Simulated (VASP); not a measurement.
# LiPS3 in VASP: notebook

Runs on LiPS3. Level: PBE. Tasks: relaxation of cell and atoms, single point.

Everything below comes from runs of VASP 6.6.1. Logs are shortened: lines on timing, memory, paths and dates and some standing lists are left out, and cuts for length are marked.

### 1 The cell of the first run

Symmetry: Pm-3m, No. 221, cubic system. The conventional cell has a = 4.695 Å, b = 4.695 Å, c = 4.695 Å, α = 90.00°, β = 90.00°, γ = 90.00°. Within 4.4 Å of Li (site symmetry m-3m) lie 12 S at 3.32 Å and 8 P at 4.07 Å. Within 3.1 Å of P (site symmetry m-3m) lie 6 S at 2.35 Å. S (site symmetry 4/mmm) has 2 P at 2.35 Å within 3.1 Å.

The cell was generated, and may not be a known phase.

### 2 Relaxation of cell and atoms, PBE

INCAR

```
ALGO = Normal
EDIFF = 1E-7
EDIFFG = -0.08
ENCUT = 750
GGA = PE
GGA_COMPAT = F
IBRION = 2
ISIF = 3
ISMEAR = 0
LASPH = T
LCHARG = F
LREAL = F
LWAVE = F
NELM = 120
NELMIN = 4
NSW = 36
PREC = Accurate
SIGMA = 0.15
```

KPOINTS

```
k-points
0
Gamma
  3 3 3
```

POSCAR

```
LiPS3
1.0
    4.6949533700      0.0000000000      0.0000000000
    0.0000000000      4.6949533700      0.0000000000
    0.0000000000      0.0000000000      4.6949533700
Li P S
1 1 3
Direct
    0.0000000000      0.0000000000      0.0000000000
    0.5000000000      0.5000000000      0.5000000000
    0.0000000000      0.5000000000      0.5000000000
    0.5000000000      0.5000000000      0.0000000000
    0.5000000000      0.0000000000      0.5000000000
```

Potentials or basis: VASP PAW PBE potentials, release 64 (Li_sv, P, S).

Command:

```bash
cat potpaw_PBE.64/Li_sv/POTCAR potpaw_PBE.64/P/POTCAR potpaw_PBE.64/S/POTCAR > POTCAR
mpirun -np 1 vasp_std > vasp.out
```

OUTCAR:

```text
EDIFF = 1E-7
   EDIFFG = -0.08
   ENCUT = 750
   GGA = PE
   IBRION = 2
   ISIF = 3
   ISMEAR = 0
   LASPH = T
   LREAL = F
   NELM = 120
   NELMIN = 4
   NSW = 36
   PREC = Accurate

 ion  position               nearest neighbor table
   1  0.000  0.000  0.000-
   2  0.500  0.500  0.500-   3 2.35   4 2.35   5 2.35   4 2.35   5 2.35   3 2.35
   3  0.000  0.500  0.500-   2 2.35   2 2.35
   4  0.500  0.500  0.000-   2 2.35   2 2.35
   5  0.500  0.000  0.500-   2 2.35   2 2.35

  LATTYP: Found a simple cubic cell.
 ALAT       =     4.6949533700

  Lattice vectors:

 A1 = (   4.6949533700,   0.0000000000,   0.0000000000)
 A2 = (   0.0000000000,   4.6949533700,   0.0000000000)
 A3 = (   0.0000000000,   0.0000000000,   4.6949533700)

Analysis of symmetry for initial positions (statically):
=====================================================================
 Subroutine PRICEL returns:
 Original cell was already a primitive cell.

 Routine SETGRP: Setting up the symmetry group for a
 simple cubic supercell.

 Subroutine GETGRP returns: Found 48 space group operations
 (whereof 48 operations were pure point group operations)
 out of a pool of 48 trial point group operations.

The static configuration has the point symmetry O_h .

Analysis of symmetry for dynamics (positions and initial velocities):
=====================================================================
 Subroutine PRICEL returns:
 Original cell was already a primitive cell.

 Routine SETGRP: Setting up the symmetry group for a
 simple cubic supercell.

 Subroutine GETGRP returns: Found 48 space group operations
 (whereof 48 operations were pure point group operations)
 out of a pool of 48 trial point group operations.

The dynamic configuration has the point symmetry O_h .

 Subroutine INISYM returns: Found 48 space group operations
 (whereof 48 operations are pure point group operations),
 and found     1 'primitive' translations

----------------------------------------------------------------------------------------

                                     Primitive cell
[... 224 lines left out ...]

 VOLUME and BASIS-vectors are now :
 -----------------------------------------------------------------------------
  energy-cutoff  :      750.00
  volume of cell :      103.49
      direct lattice vectors                 reciprocal lattice vectors
     4.694953370  0.000000000  0.000000000     0.212994661  0.000000000  0.000000000
     0.000000000  4.694953370  0.000000000     0.000000000  0.212994661  0.000000000
     0.000000000  0.000000000  4.694953370     0.000000000  0.000000000  0.212994661

 POSITION                                       TOTAL-FORCE (eV/Angst)
 -----------------------------------------------------------------------------------
      0.00000      0.00000      0.00000         0.000000      0.000000      0.000000
      2.34748      2.34748      2.34748         0.000000      0.000000      0.000000
      0.00000      2.34748      2.34748         0.000000      0.000000      0.000000
      2.34748      2.34748      0.00000         0.000000      0.000000      0.000000
      2.34748      0.00000      2.34748         0.000000      0.000000      0.000000
 -----------------------------------------------------------------------------------
    total drift:                                0.000000     -0.000000      0.000000

  FREE ENERGIE OF THE ION-ELECTRON SYSTEM (eV)
  ---------------------------------------------------
  free  energy   TOTEN  =       -19.6026806570 eV

  energy  without entropy=      -19.5184735988  energy(sigma->0) =      -19.56057713

--------------------------------------- Ionic step        2  -------------------------------------------

 number of electron      26.0000001 magnetization

 Free energy of the ion-electron system (eV)
  ---------------------------------------------------
  ext. energy  EPLUGINS =         0.00000000
  ---------------------------------------------------
  free energy    TOTEN  =       -19.66588261 eV

  energy without entropy =      -19.58198919  energy(sigma->0) =      -19.62393590

 E-fermi :   3.7503     XC(G=0):  -9.1304

 val. band max:        3.0838571577   @ k =   0.3333   0.3333   0.0000
 cond. band min:       3.7967103952   @ k =   0.3333   0.3333   0.3333
 fundamental gap:      0.7128532374
 Fermi energy:         3.7502595040

 k-point     1 :       0.0000    0.0000    0.0000
  band No.  band energies     occupation
      1     -42.8483      2.00000
      2     -11.6419      2.00000
      3      -7.7221      2.00000
      4      -7.7221      2.00000
      5      -2.8913      2.00000
      6      -2.8913      2.00000
[... 57 lines left out ...]
      4      -8.6528      2.00000
      5      -6.7754      2.00000
      6       0.0441      2.00000
[... 9 lines left out ...]
     16       6.8779      0.00000
     17       7.6728      0.00000

------------------------ aborting loop because EDIFF is reached ----------------------------------------

  FORCE on cell =-STRESS in cart. coord.  units (eV):
  Direction    XX          YY          ZZ          XY          YZ          ZX
  --------------------------------------------------------------------------------------
  -------------------------------------------------------------------------------------
  Total       -0.2137612     -0.2137612     -0.2137612      0.0000000      0.0000000      0.0000000
  in kB       -3.5042558     -3.5042558     -3.5042558      0.0000000      0.0000000      0.0000000
  external PRESSURE =      -3.5042558 kB  Pullay stress =       0.0000000 kB

 VOLUME and BASIS-vectors are now :
 -----------------------------------------------------------------------------
  energy-cutoff  :      750.00
  volume of cell :       97.73
      direct lattice vectors                 reciprocal lattice vectors
     4.606254202  0.000000000 -0.000000000     0.217096138  0.000000000 -0.000000000
    -0.000000000  4.606254202 -0.000000000    -0.000000000  0.217096138 -0.000000000
     0.000000000  0.000000000  4.606254202     0.000000000  0.000000000  0.217096138

 POSITION                                       TOTAL-FORCE (eV/Angst)
 -----------------------------------------------------------------------------------
      0.00000      0.00000      0.00000        -0.000000      0.000000      0.000000
      2.30313      2.30313      2.30313         0.000000      0.000000      0.000000
      0.00000      2.30313      2.30313         0.000000      0.000000      0.000000
      2.30313      2.30313     -0.00000        -0.000000      0.000000      0.000000
      2.30313      0.00000      2.30313        -0.000000     -0.000000      0.000000
 -----------------------------------------------------------------------------------
    total drift:                                0.000000     -0.000000      0.000000

  FREE ENERGIE OF THE ION-ELECTRON SYSTEM (eV)
  ---------------------------------------------------
  free  energy   TOTEN  =       -19.6658826057 eV

  energy  without entropy=      -19.5819891879  energy(sigma->0) =      -19.62393590

 reached required accuracy - stopping structural energy minimisation
```

CONTCAR:

```text
LiPS3
   1.00000000000000
     4.6062542019311117    0.0000000000000000   -0.0000000000000000
    -0.0000000000000000    4.6062542019311117   -0.0000000000000000
     0.0000000000000000    0.0000000000000000    4.6062542019311117
  Li              P               S
     1     1     3
Direct
     0.0000000000000000    0.0000000000000000    0.0000000000000000
     0.5000000000000000    0.5000000000000000    0.5000000000000000
     0.0000000000000000    0.5000000000000000    0.5000000000000000
     0.5000000000000000    0.5000000000000000    0.0000000000000000
     0.5000000000000000    0.0000000000000000    0.5000000000000000

  0.00000000E+00  0.00000000E+00  0.00000000E+00
  0.00000000E+00  0.00000000E+00  0.00000000E+00
  0.00000000E+00  0.00000000E+00  0.00000000E+00
  0.00000000E+00  0.00000000E+00  0.00000000E+00
  0.00000000E+00  0.00000000E+00  0.00000000E+00
```

Wall time 19 s (1 thread of Intel Xeon 8481C, shared host); peak memory 0.26 GiB.

Results:

* Free energy: -19.6659 eV
* Relaxed volume: 19.55 Å³/atom
* Relaxed cell: a = 4.606 Å, b = 4.606 Å, c = 4.606 Å, α = 90.00°, β = 90.00°, γ = 90.00°
* Space group after relaxing (to 0.1 Å): Pm-3m (No. 221)
* Energy gained by relaxing: 12.6 meV/atom
* Ionic steps: 2
* Pressure after relaxing: -0.4 GPa
* Band gap on the k mesh: zero (bands 13 and 14 overlap by 0.89 eV)

Step by step:
```
step  energy change (eV)  largest force (eV/Å)  pressure (GPa)  volume (Å³)
   1              0.0000                0.0000           -3.03       103.49
   2             -0.0632                0.0000           -0.35        97.73
```

Final structure:
```yaml
crystal:
  lattice:
    - [4.60625, 0.00000, 0.00000]
    - [0.00000, 4.60625, 0.00000]
    - [0.00000, 0.00000, 4.60625]
  atoms:
    - { symbol: Li, position: [0.00000, 0.00000, 0.00000] }
    - { symbol: P, position: [0.50000, 0.50000, 0.50000] }
    - { symbol: S, position: [0.00000, 0.50000, 0.50000] }
    - { symbol: S, position: [0.50000, 0.50000, 0.00000] }
    - { symbol: S, position: [0.50000, 0.00000, 0.50000] }
```

Caveat: the k points lie up to 0.45 Å⁻¹ apart in the final cell, too coarse for converged energies and pressures of a metal.

### 3 Single point, PBE

INCAR

```
SYSTEM = LiPS3
PREC = Accurate
ENCUT = 750
EDIFF = 1E-6
ISMEAR = 0
SIGMA = 0.15
LREAL = .FALSE.
LASPH = .TRUE.
NELM = 120
ALGO = Normal
ISIF = 2
LWAVE = .FALSE.
LCHARG = .TRUE.
GGA = PE
LELF = .TRUE.
LVHAR = .TRUE.
NBANDS = 37
GGA_COMPAT = .FALSE.
```

KPOINTS

```
Automatic mesh
0
G
  2 2 2
  0 0 0
```

POSCAR

```
LiPS3
1.0
    0.0000000000      4.5979361945      4.5979361945
    4.5979361945      0.0000000000      4.5979361945
    4.5979361945      4.5979361945      0.0000000000
Li P S
2 2 6
Direct
    0.7500000000      0.7500000000      0.7500000000
    0.2500000000      0.2500000000      0.2500000000
    0.5000000000      0.5000000000      0.5000000000
    0.0000000000      0.0000000000      0.0000000000
    0.7498672653      0.2501327347      0.2501327347
    0.2501327347      0.2501327347      0.7498672653
    0.2501327347      0.7498672653      0.7498672653
    0.2501327347      0.7498672653      0.2501327347
    0.7498672653      0.2501327347      0.7498672653
    0.7498672653      0.7498672653      0.2501327347
```

Potentials or basis: VASP PAW PBE potentials, release 64 (Li_sv, P, S).

Command:

```bash
cat potpaw_PBE.64/Li_sv/POTCAR potpaw_PBE.64/P/POTCAR potpaw_PBE.64/S/POTCAR > POTCAR
mpirun -np 1 vasp_std > vasp.out
```

Wall time 61 s (1 thread of Intel Xeon 8481C, shared host); peak memory 0.5 GiB.

It converged, with:

```
Free energy            : -38.3293 eV
Pressure               : -0.4 GPa
Largest force          : 0.006 eV/Å
Band gap on the k mesh : zero (bands 26 and 27 overlap by 0.50 eV)
```

Forces on the atoms (eV/Å):
```
Li   0.000  0.000  0.000
Li   0.000  0.000  0.000
P    0.000  0.000  0.000
P    0.000  0.000  0.000
S   -0.006  0.000  0.000
S    0.000  0.000 -0.006
S    0.006  0.000  0.000
S    0.000 -0.006  0.000
S    0.000  0.006  0.000
S    0.000  0.000  0.006
```

Levels at points of the mesh, in eV from the Fermi level:
| k point | band 23 | band 24 | band 25 | band 26 | band 27 | band 28 | band 29 | band 30 |
| --- | --- | --- | --- | --- | --- | --- | --- | --- |
| (0.00, 0.00, 0.00) | -0.71 | -0.71 | 0.46 | 0.46 | 0.46 | 0.85 | 0.85 | 0.85 |
| (0.50, 0.00, 0.00) | -0.13 | -0.13 | -0.13 | -0.13 | -0.04 | -0.04 | 4.25 | 4.25 |
| (0.50, 0.50, 0.00) | -1.30 | -0.63 | -0.63 | -0.02 | 0.82 | 0.88 | 0.88 | 0.99 |

Caveat: the k points lie up to 0.59 Å⁻¹ apart; semilocal functionals underestimate gaps, and a narrow one can read as zero.

The gap in the log of VASP goes by the Fermi energy; the results here count the filled bands.